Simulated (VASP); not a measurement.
A run of VASP 6.6.1:

File INCAR:

```
SYSTEM = MgSc2Se4
ALGO = Normal ; EDIFF = 1E-6
ENCUT = 600 ; GGA = PS
GGA_COMPAT = .False. ; ISIF = 2
ISMEAR = 0 ; LASPH = .True.
LCHARG = .True. ; LELF = .True.
LREAL = .False. ; LVHAR = .True.
LWAVE = .False. ; NBANDS = 61
NELM = 120 ; PREC = Accurate
SIGMA = 0.0119
```

KPOINTS

```
k-points
0
Gamma
  4 4 4
  0 0 0
```

Contents of POSCAR:

```
MgSc2Se4
1.0
    0.0000000000      5.5675020000      5.5675020000
    5.5675020000      0.0000000000      5.5675020000
    5.5675020000      5.5675020000      0.0000000000
Se Mg Sc
8 2 4
Direct
    0.3830000000      0.3830000000      0.3830000000
    0.3990000000      0.8670000000      0.8670000000
    0.3830000000      0.3830000000      0.8510000000
    0.8670000000      0.3990000000      0.8670000000
    0.8510000000      0.3830000000      0.3830000000
    0.8670000000      0.8670000000      0.8670000000
    0.3830000000      0.8510000000      0.3830000000
    0.8670000000      0.8670000000      0.3990000000
    0.0000000000      0.0000000000      0.0000000000
    0.2500000000      0.2500000000      0.2500000000
    0.6250000000      0.6250000000      0.6250000000
    0.1250000000      0.6250000000      0.6250000000
    0.6250000000      0.6250000000      0.1250000000
    0.6250000000      0.1250000000      0.6250000000
```

Potentials or basis: VASP PAW PBE potentials, release 64 (Se, Mg, Sc_sv).

Run with:

```bash
$ cat potpaw_PBE.64/Se/POTCAR potpaw_PBE.64/Mg/POTCAR potpaw_PBE.64/Sc_sv/POTCAR > POTCAR
$ mpirun -np 1 vasp_std > vasp.out
```

Hardware: 1 thread of Intel(R) Xeon(R) Processor (Emerald Rapids), with other jobs on the host.

Task: How long does it take, and how much memory?

Result: It took 7.9 min on 1 thread of Intel(R) Xeon(R) Processor (Emerald Rapids), on a shared host, peak memory 0.7 GiB. Counts: scf iterations 18, k points 8.
